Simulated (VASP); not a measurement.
# SnO2 in VASP: notebook

Aim: see how the results for SnO2 move with the level of theory and the settings. Levels: HSE06, PBE. Tasks: single point.

Everything below comes from runs of VASP 6.6.1. Logs are shortened: lines on timing, memory, paths and dates and some standing lists are left out, and cuts for length are marked.

## 1. The cell of the first run

The cell holds a slab with vacuum, 3 atoms: a = 3.029 Å, b = 3.029 Å, c = 28.534 Å, α = 90.00°, β = 90.00°, γ = 120.00°.

## 2. Single point, HSE06 (strain -5.0%)

Input file POSCAR:

```
SnO2
1.0
    3.0294863712      0.0000000000      0.0000000000
   -1.5147431856      2.6236121579      0.0000000000
    0.0000000000      0.0000000000     28.5336526072
Sn O
1 2
Direct
    0.0000000000      0.0000000000      0.3154170314
    0.3333333333      0.6666666667      0.3528020533
    0.6666666667      0.3333333333      0.2780320095
```

Input file INCAR.step1:

```
SYSTEM = SnO2
  ALGO = Normal
  DIPOL = 0.5 0.5 0.315
  EDIFF = 1E-5
  ENCUT = 520
  GGA = PE
  IDIPOL = 3
  ISIF = 2
  ISMEAR = 0
  LASPH = .TRUE.
  LDIPOL = .TRUE.
  LREAL = .FALSE.
  LWAVE = .TRUE.
  NBANDS = 20
  NELM = 80
  PREC = Accurate
  SIGMA = 0.01
```

Input file INCAR.step2:

```
SYSTEM = SnO2
  ALGO = Normal
  DIPOL = 0.5 0.5 0.315
  EDIFF = 1E-7
  ENCUT = 520
  GGA = PE
  HFSCREEN = 0.2079
  IDIPOL = 3
  ISIF = 2
  ISMEAR = 0
  ISTART = 1
  LASPH = .TRUE.
  LCHARG = .TRUE.
  LDIPOL = .TRUE.
  LELF = .TRUE.
  LHFCALC = .TRUE.
  LREAL = .FALSE.
  LVACPOTAV = .TRUE.
  LVHAR = .TRUE.
  LWAVE = .FALSE.
  NBANDS = 20
  NELM = 80
  PREC = Accurate
  PRECFOCK = Normal
  SIGMA = 0.01
```

Input file KPOINTS:

```
k-points
0
G
  6 6 1
  0 0 0
```

Potentials or basis: VASP PAW PBE potentials, release 64 (Sn_d, O).

On the command line:

```sh
$ cat potpaw_PBE.64/Sn_d/POTCAR potpaw_PBE.64/O/POTCAR > POTCAR
$ cp INCAR.step1 INCAR
$ mpirun -np 1 vasp_std > vasp.out
$ cp INCAR.step2 INCAR
$ mpirun -np 1 vasp_std > vasp.out
```

OUTCAR:

```text
SYSTEM = SnO2
   EDIFF = 1E-7
   ENCUT = 520
   GGA = PE
   HFSCREEN = 0.2079
   ISIF = 2
   ISMEAR = 0
   ISTART = 1
   LASPH = .TRUE.
   LHFCALC = .TRUE.
   LREAL = .FALSE.
   NELM = 80
   PREC = Accurate
   PRECFOCK = Normal

 ion  position               nearest neighbor table
   1  0.000  0.000  0.315-   2 2.05   3 2.05   3 2.05   2 2.05   3 2.05   2 2.05
   2  0.333  0.667  0.353-   1 2.05   1 2.05   1 2.05
   3  0.667  0.333  0.278-   1 2.05   1 2.05   1 2.05

  LATTYP: Found a hexagonal cell.
 ALAT       =     3.0294863712
 C/A-ratio  =     9.4186436613

  Lattice vectors:

 A1 = (   3.0294863712,   0.0000000000,   0.0000000000)
 A2 = (  -1.5147431856,   2.6236121579,   0.0000000000)
 A3 = (   0.0000000000,   0.0000000000,  28.5336526072)

Analysis of symmetry for initial positions (statically):
=====================================================================
 Subroutine PRICEL returns:
 Original cell was already a primitive cell.

 Routine SETGRP: Setting up the symmetry group for a
 hexagonal supercell.

 Subroutine GETGRP returns: Found 12 space group operations
 (whereof  6 operations were pure point group operations)
 out of a pool of 24 trial point group operations.

The static configuration has the point symmetry C_3v.
 The point group associated with its full space group is D_3d.

Analysis of symmetry for dynamics (positions and initial velocities):
=====================================================================
 Subroutine PRICEL returns:
 Original cell was already a primitive cell.

 Routine SETGRP: Setting up the symmetry group for a
 hexagonal supercell.

 Subroutine GETGRP returns: Found 12 space group operations
 (whereof  6 operations were pure point group operations)
 out of a pool of 24 trial point group operations.

The dynamic configuration has the point symmetry C_3v.
 The point group associated with its full space group is D_3d.

 Subroutine INISYM returns: Found 12 space group operations
 (whereof  6 operations are pure point group operations),
 and found     1 'primitive' translations

----------------------------------------------------------------------------------------

                                     Primitive cell

  volume of cell :     226.7911

  direct lattice vectors                    reciprocal lattice vectors
[... 81 lines left out ...]
   PSTRESS=    0.0 pullay stress
   NELECT =      26.0000    total number of electrons
   NUPDOWN=      -1.0000    fix difference up-down
   EMIN   =  10.00;   EMAX   =-10.00  energy-range for DOS
   EFERMI =   0.00;   METHOD = LEGACY
   ISMEAR =     0;   SIGMA  =   0.01  broadening in eV -4-tet -1-fermi 0-gaus
   EFERMI_NEDOS =   21; number of points for ismear=-14 and -15
   IALGO  =     38    algorithm
   IMIX   =      1    mixing-type and parameters
     AMIX     =   0.40;   BMIX     =  1.00
     AMIX_MAG =   1.60;   BMIX_MAG =  1.00
  volume/ion in A,a.u.               =      75.60       510.15
  Fermi-wavevector in a.u.,A,eV,Ry     =   0.795287  1.502875  8.605434  0.632482
  Thomas-Fermi vector in A             =   1.901586
   LORBIT       =      0    0 simple, 1 ext, 2 COOP (PROOUT), +10 PAW based schemes
   GGA     = PE    functional components
   LHFCALC =     T    Hartree Fock is set to
   PRECFOCK=normal    Normal, Fast or Accurate (Low or Medium for compatibility)
   ENCUT4O =  -1.0   cutoff for four orbital integrals eV
   NKREDX  =     1    reduce k-point grid by
   NKREDY  =     1    reduce k-point grid by
   NKREDZ  =     1    reduce k-point grid by
   AEXX    =    0.2500 exact exchange contribution
   HFSCREEN=    0.2079 screening length (either q_TF or 0.3 A-1)
   HFSCREENC=   0.2079 screening length for correlation (either q_TF or 0.3 A-1)
   ENCUTFOCK=  -1.0 apply spherical cutoff to Coloumb kernel
   IVDW    =     0    specifies the selected vdW correction
   LEPSILON=     F    determine dielectric tensor
   LRPA    =     F    only Hartree local field effects (RPA)
 non-spin polarized calculation
 Gauss-broadening in eV      SIGMA  =   0.01
  energy-cutoff  :      520.00
  volume of cell :      226.79
 maximum number of plane-waves:      6152
 NGX is ok and might be reduce to    24
  NGX = 18; NGY = 18; NGZ =160

 dipolmoment           0.000000      0.000000     -0.000000 electrons x Angstroem

 number of electron      26.0000005 magnetization

 dipolmoment           0.000000      0.000000      0.000000 electrons x Angstroem

 Free energy of the ion-electron system (eV)
  ---------------------------------------------------
  ext. energy  EPLUGINS =         0.00000000
  ---------------------------------------------------
  free energy    TOTEN  =       -22.76919169 eV

  energy without entropy =      -22.76919169  energy(sigma->0) =      -22.76919169

 E-fermi :  -7.8372     XC(G=0):  -1.7083

 val. band max:       -7.9027386053   @ k =   0.3333   0.1667   0.0000
 cond. band min:      -2.5037492200   @ k =   0.0000   0.0000   0.0000
 fundamental gap:      5.3989893853
 Fermi energy:        -7.8371712996

 k-point     1 :       0.0000    0.0000    0.0000
  band No.  band energies     occupation
      1     -29.1024      2.00000
      2     -28.6745      2.00000
      3     -28.6745      2.00000
      4     -28.2674      2.00000
      5     -28.2674      2.00000
      6     -27.5357      2.00000
[... 150 lines left out ...]
     19       7.8962      0.00000
     20       7.8965      0.00000

------------------------ aborting loop because EDIFF is reached ----------------------------------------

  FORCE on cell =-STRESS in cart. coord.  units (eV):
  Direction    XX          YY          ZZ          XY          YZ          ZX
  --------------------------------------------------------------------------------------
  -------------------------------------------------------------------------------------
  Total        5.5617031      5.5617031     -0.4160017      0.0000000     -0.0000000      0.0000000
  in kB       39.2909363     39.2909363     -2.9388656      0.0000000     -0.0000000      0.0000000
  external PRESSURE =      25.2143357 kB  Pullay stress =       0.0000000 kB

 VOLUME and BASIS-vectors are now :
 -----------------------------------------------------------------------------
  energy-cutoff  :      520.00
  volume of cell :      226.79
      direct lattice vectors                 reciprocal lattice vectors
     3.029486371  0.000000000  0.000000000     0.330088958  0.190576949  0.000000000
    -1.514743186  2.623612158  0.000000000     0.000000000  0.381153898  0.000000000
     0.000000000  0.000000000 28.533652607     0.000000000  0.000000000  0.035046337

 POSITION                                       TOTAL-FORCE (eV/Angst)
 -----------------------------------------------------------------------------------
      0.00000      0.00000      9.00000        -0.000000      0.000000      0.000000
     -0.00000      1.74907     10.06673         0.000000     -0.000000     -0.168409
      1.51474      0.87454      7.93327        -0.000000      0.000000      0.168409
 -----------------------------------------------------------------------------------
    total drift:                                0.000000     -0.000000     -0.000012

  FREE ENERGIE OF THE ION-ELECTRON SYSTEM (eV)
  ---------------------------------------------------
  free  energy   TOTEN  =       -22.7691916920 eV

  energy  without entropy=      -22.7691916920  energy(sigma->0) =      -22.76919169

 vacuum level on the upper side and lower side of the slab         2.201         2.201
```

OSZICAR.step1:

```text
N       E                     dE             d eps       ncg     rms          rms(c)
DAV:   1     0.260825224265E+03    0.26083E+03   -0.11853E+04   304   0.110E+03
DAV:   2     0.146000368576E+02   -0.24623E+03   -0.23564E+03   380   0.283E+02
DAV:   3    -0.200118122729E+02   -0.34612E+02   -0.34535E+02   384   0.130E+02
DAV:   4    -0.206731064521E+02   -0.66129E+00   -0.66101E+00   392   0.220E+01
DAV:   5    -0.206817939768E+02   -0.86875E-02   -0.86874E-02   372   0.250E+00    0.112E+01
DAV:   6    -0.177338273154E+02    0.29480E+01   -0.12901E+01   420   0.549E+01    0.486E+00
DAV:   7    -0.177547560110E+02   -0.20929E-01   -0.73753E-01   292   0.649E+00    0.231E+00
DAV:   8    -0.177370964025E+02    0.17660E-01   -0.57342E-02   400   0.279E+00    0.779E-01
DAV:   9    -0.177340072496E+02    0.30892E-02   -0.11026E-02   356   0.181E+00    0.846E-02
DAV:  10    -0.177343074836E+02   -0.30023E-03   -0.15791E-03   352   0.308E-01    0.330E-02
DAV:  11    -0.177343483477E+02   -0.40864E-04   -0.65464E-05   376   0.684E-02    0.157E-02
DAV:  12    -0.177344244095E+02   -0.76062E-04   -0.15450E-05   284   0.459E-02    0.733E-03
DAV:  13    -0.177345262647E+02   -0.10186E-03   -0.96840E-06   288   0.432E-02    0.664E-03
DAV:  14    -0.177346264839E+02   -0.10022E-03   -0.32904E-05   284   0.267E-02    0.483E-03
DAV:  15    -0.177346689536E+02   -0.42470E-04   -0.45129E-06   292   0.226E-02    0.244E-03
DAV:  16    -0.177346883710E+02   -0.19417E-04   -0.59280E-07   284   0.856E-03    0.210E-03
DAV:  17    -0.177347073591E+02   -0.18988E-04   -0.93555E-07   276   0.530E-03    0.629E-04
DAV:  18    -0.177347127719E+02   -0.54129E-05   -0.21492E-07   288   0.478E-03
   1 F= -.17734713E+02 E0= -.17734713E+02  d E =-.264071E-15
```

It took 53 min on 1 thread of Intel Xeon Platinum 8259CL at 2.50GHz (Skylake/Cascade Lake), shared host; peak memory 0.48 GiB.

Results:

- Free energy: -22.7692 eV
- Largest force: 0.168 eV/Å
- Band gap on the k mesh: 5.40 eV (least direct gap 5.59 eV)

Forces on the atoms (eV/Å):
```
Sn   0.000  0.000  0.000
O    0.000  0.000 -0.168
O    0.000  0.000  0.168
```

Levels at points of the mesh, in eV from the valence-band top:
| k point | band 11 | band 12 | band 13 | band 14 | band 15 | band 16 |
| --- | --- | --- | --- | --- | --- | --- |
| (0.00, 0.00, 0.00) | -0.70 | -0.19 | -0.19 | 5.40 | 8.37 | 10.03 |
| (0.50, 0.00, 0.00) | -1.59 | -0.08 | -0.08 | 8.58 | 9.85 | 14.06 |

Caveat: the cell differs from its parent crystal (strain -5.0%); the PAW data sets were made with another functional, which shifts forces and pressure a little; spin-orbit coupling is left out, which moves the levels of the heavy elements.

## 3. Single point, HSE06

This run uses another cell than the first one.

Input file POSCAR:

```
SnO2
1.0
    3.1889330223      0.0000000000      0.0000000000
   -1.5944665111      2.7616970083      0.0000000000
    0.0000000000      0.0000000000     28.5336526072
Sn O
1 2
Direct
    0.0000000000      0.0000000000      0.3154170314
    0.3333333333      0.6666666667      0.3501534416
    0.6666666667      0.3333333333      0.2806806212
```

Input file INCAR.step1:

```
PREC = Accurate
ENCUT = 520
EDIFF = 1E-5
ISMEAR = 0
SIGMA = 0.01
LREAL = F
LASPH = T
NELM = 80
ALGO = Normal
ISIF = 2
LWAVE = T
LCHARG = F
LDIPOL = T
IDIPOL = 3
DIPOL = 0.5 0.5 0.315
NBANDS = 20
GGA = PE
```

Input file INCAR.step2:

```
PREC = Accurate
ENCUT = 520
EDIFF = 1E-7
ISMEAR = 0
SIGMA = 0.01
LREAL = F
LASPH = T
NELM = 80
ALGO = Normal
ISIF = 2
LWAVE = F
LCHARG = F
LDIPOL = T
IDIPOL = 3
DIPOL = 0.5 0.5 0.315
GGA = PE
LHFCALC = T
HFSCREEN = 0.2079
PRECFOCK = Normal
NBANDS = 20
ISTART = 1
```

Input file KPOINTS:

```
regular mesh
0
Gamma
  6 6 1
```

Potentials or basis: VASP PAW PBE potentials, release 64 (Sn_d, O).

On the command line:

```sh
$ cat potpaw_PBE.64/Sn_d/POTCAR potpaw_PBE.64/O/POTCAR > POTCAR
$ cp INCAR.step1 INCAR
$ mpirun -np 1 vasp_std > vasp.out
$ cp INCAR.step2 INCAR
$ mpirun -np 1 vasp_std > vasp.out
```

OUTCAR:

```text
PREC = Accurate
   ENCUT = 520
   EDIFF = 1E-7
   ISMEAR = 0
   LREAL = F
   LASPH = T
   NELM = 80
   ISIF = 2
   GGA = PE
   LHFCALC = T
   HFSCREEN = 0.2079
   PRECFOCK = Normal
   ISTART = 1

 ion  position               nearest neighbor table
   1  0.000  0.000  0.315-   2 2.09   3 2.09   2 2.09   3 2.09   2 2.09   3 2.09
   2  0.333  0.667  0.350-   1 2.09   1 2.09   1 2.09
   3  0.667  0.333  0.281-   1 2.09   1 2.09   1 2.09

  LATTYP: Found a hexagonal cell.
[... 352 lines left out ...]
  FORCE on cell =-STRESS in cart. coord.  units (eV):
  Direction    XX          YY          ZZ          XY          YZ          ZX
  --------------------------------------------------------------------------------------
  -------------------------------------------------------------------------------------
  Total       -0.2445677     -0.2445677     -0.3474855     -0.0000000      0.0000000      0.0000000
  in kB       -1.5593041     -1.5593041     -2.2154832     -0.0000000      0.0000000      0.0000000
  external PRESSURE =      -1.7780305 kB  Pullay stress =       0.0000000 kB

 VOLUME and BASIS-vectors are now :
 -----------------------------------------------------------------------------
  energy-cutoff  :      520.00
  volume of cell :      251.29
      direct lattice vectors                 reciprocal lattice vectors
     3.188933022  0.000000000  0.000000000     0.313584510  0.181048101  0.000000000
    -1.594466511  2.761697008  0.000000000     0.000000000  0.362096203  0.000000000
     0.000000000  0.000000000 28.533652607     0.000000000  0.000000000  0.035046337

 POSITION                                       TOTAL-FORCE (eV/Angst)
 -----------------------------------------------------------------------------------
      0.00000      0.00000      9.00000        -0.000000     -0.000000     -0.000000
     -0.00000      1.84113      9.99116         0.000000     -0.000000     -0.149813
      1.59447      0.92057      8.00884        -0.000000      0.000000      0.149813
 -----------------------------------------------------------------------------------
    total drift:                                0.000002      0.000000     -0.000197

  FREE ENERGIE OF THE ION-ELECTRON SYSTEM (eV)
  ---------------------------------------------------
  free  energy   TOTEN  =       -23.0649792120 eV

  energy  without entropy=      -23.0649792120  energy(sigma->0) =      -23.06497921

 vacuum level on the upper side and lower side of the slab         1.914         1.914
```

OSZICAR.step1:

```text
N       E                     dE             d eps       ncg     rms          rms(c)
DAV:   1     0.238639108405E+03    0.23864E+03   -0.11831E+04   328   0.108E+03
DAV:   2     0.170868826171E+02   -0.22155E+03   -0.21183E+03   368   0.259E+02
DAV:   3    -0.203734169877E+02   -0.37460E+02   -0.37338E+02   392   0.126E+02
DAV:   4    -0.211959925084E+02   -0.82258E+00   -0.82216E+00   380   0.220E+01
DAV:   5    -0.212084747903E+02   -0.12482E-01   -0.12482E-01   380   0.258E+00    0.110E+01
DAV:   6    -0.181488443298E+02    0.30596E+01   -0.14064E+01   432   0.562E+01    0.453E+00
DAV:   7    -0.181611579111E+02   -0.12314E-01   -0.74726E-01   292   0.645E+00    0.228E+00
DAV:   8    -0.181421003345E+02    0.19058E-01   -0.71777E-02   340   0.282E+00    0.728E-01
DAV:   9    -0.181393646531E+02    0.27357E-02   -0.13829E-02   420   0.184E+00    0.972E-02
DAV:  10    -0.181398237786E+02   -0.45913E-03   -0.19035E-03   340   0.378E-01    0.382E-02
DAV:  11    -0.181398854986E+02   -0.61720E-04   -0.13273E-04   372   0.994E-02    0.161E-02
DAV:  12    -0.181399564639E+02   -0.70965E-04   -0.13163E-05   292   0.281E-02    0.943E-03
DAV:  13    -0.181401031740E+02   -0.14671E-03   -0.23638E-05   296   0.557E-02    0.831E-03
DAV:  14    -0.181402035615E+02   -0.10039E-03   -0.30661E-05   292   0.244E-02    0.547E-03
DAV:  15    -0.181402381611E+02   -0.34600E-04   -0.27040E-06   288   0.142E-02    0.116E-03
DAV:  16    -0.181402703221E+02   -0.32161E-04   -0.97897E-07   280   0.552E-03    0.125E-03
DAV:  17    -0.181402896133E+02   -0.19291E-04   -0.53097E-07   280   0.394E-03    0.100E-03
DAV:  18    -0.181402994713E+02   -0.98580E-05   -0.34297E-07   288   0.418E-03
   1 F= -.18140299E+02 E0= -.18140299E+02  d E =-.867382E-21
```

It took 31 min on 1 thread of Intel Xeon 8259CL, shared host; peak memory 0.5 GiB.

What came out:

```
Free energy            : -23.0650 eV
Largest force          : 0.150 eV/Å
Band gap on the k mesh : 4.47 eV (least direct gap 5.07 eV)
```

Forces on the atoms (eV/Å):
```
Sn   0.000  0.000  0.000
O    0.000  0.000 -0.150
O    0.000  0.000  0.150
```

Caveat: the PAW data sets were made with another functional, which shifts forces and pressure a little; spin-orbit coupling is left out, which moves the levels of the heavy elements.

## 4. Single point, PBE (strain -5.0%)

Input file INCAR:

```
SYSTEM = SnO2
PREC = Accurate ; ENCUT = 520
EDIFF = 1E-7 ; ISMEAR = -1
SIGMA = 0.02 ; LREAL = .False.
LASPH = .True. ; NELM = 100
ALGO = Normal ; ISIF = 2
LWAVE = .False. ; LCHARG = .False.
LDIPOL = .True. ; IDIPOL = 3
DIPOL = 0.5 0.5 0.315 ; GGA = PE
NBANDS = 20
```

Input file KPOINTS:

```
Automatic mesh
0
Gamma
  12 12 1
  0 0 0
```

Input file POSCAR:

```
SnO2
1.0
    3.0294863712      0.0000000000      0.0000000000
   -1.5147431856      2.6236121579      0.0000000000
    0.0000000000      0.0000000000     28.5336526072
Sn O
1 2
Direct
    0.0000000000      0.0000000000      0.3154170314
    0.3333333333      0.6666666667      0.3528020533
    0.6666666667      0.3333333333      0.2780320095
```

On the command line:

```sh
$ cat potpaw_PBE.64/Sn_d/POTCAR potpaw_PBE.64/O/POTCAR > POTCAR
$ mpirun -np 1 vasp_std > vasp.out
```

Run time: 4.9 min. Hardware: 1 thread of Intel Xeon 8259CL, shared host; peak memory 0.37 GiB.

The run converged. Its results:

```yaml
Free_energy: -17.7354 eV
Largest_force: 0.718 eV/Å
Band_gap_on_the_k_mesh: 3.71 eV (least direct gap 4.00 eV)
```

Forces in eV/Å, atoms in the order of the input:
```
Sn   0.000  0.000  0.000
O    0.000  0.000  0.718
O    0.000  0.000 -0.718
```

Levels at points of the mesh, in eV from the valence-band top:
```csv
k point,band 9,band 10,band 11,band 12,band 13,band 14,band 15,band 16,band 17,band 18
"(0.00, 0.00, 0.00)",-0.96,-0.96,-0.71,-0.29,-0.29,3.71,6.62,8.58,8.62,8.93
"(0.50, 0.00, 0.00)",-4.62,-2.68,-1.49,-0.18,-0.07,6.62,7.97,11.94,12.61,12.78
```

Caveat: the cell differs from its parent crystal (strain -5.0%); spin-orbit coupling is left out, which moves the levels of the heavy elements.

## 5. Overview

```csv
level,cell,k mesh,smearing,grid for exact exchange (PRECFOCK),share of exact exchange,screening parameter,gap on the mesh (eV),largest force (eV/Å)
HSE06,"a = 3.029, b = 3.029, c = 28.534 Å, angles 90.0, 90.0, 120.0°, 3 atoms, atomic positions A",6 × 6 × 1,gaussian 0.01 eV,Normal,0.25,0.2079 1/Å,5.40,0.17
HSE06,"a = 3.189, b = 3.189, c = 28.534 Å, angles 90.0, 90.0, 120.0°, 3 atoms, atomic positions B",6 × 6 × 1,gaussian 0.01 eV,Normal,0.25,0.2079 1/Å,4.47,0.15
PBE,"a = 3.029, b = 3.029, c = 28.534 Å, angles 90.0, 90.0, 120.0°, 3 atoms, atomic positions A",12 × 12 × 1,fermi-dirac 0.02 eV,-,-,-,3.71,0.72
```

Alike in all rows: task single point; potentials or basis VASP PAW PBE potentials, release 64 (Sn_d, O); no spin polarisation; cutoff (eV) 520.

Caveats: spin-orbit coupling is left out, which moves the levels of the heavy elements; the PAW data sets were made with another functional, which shifts forces and pressure a little (at least some runs).

Total energies depend on the potentials used, so only differences within one code and one set of settings carry meaning.
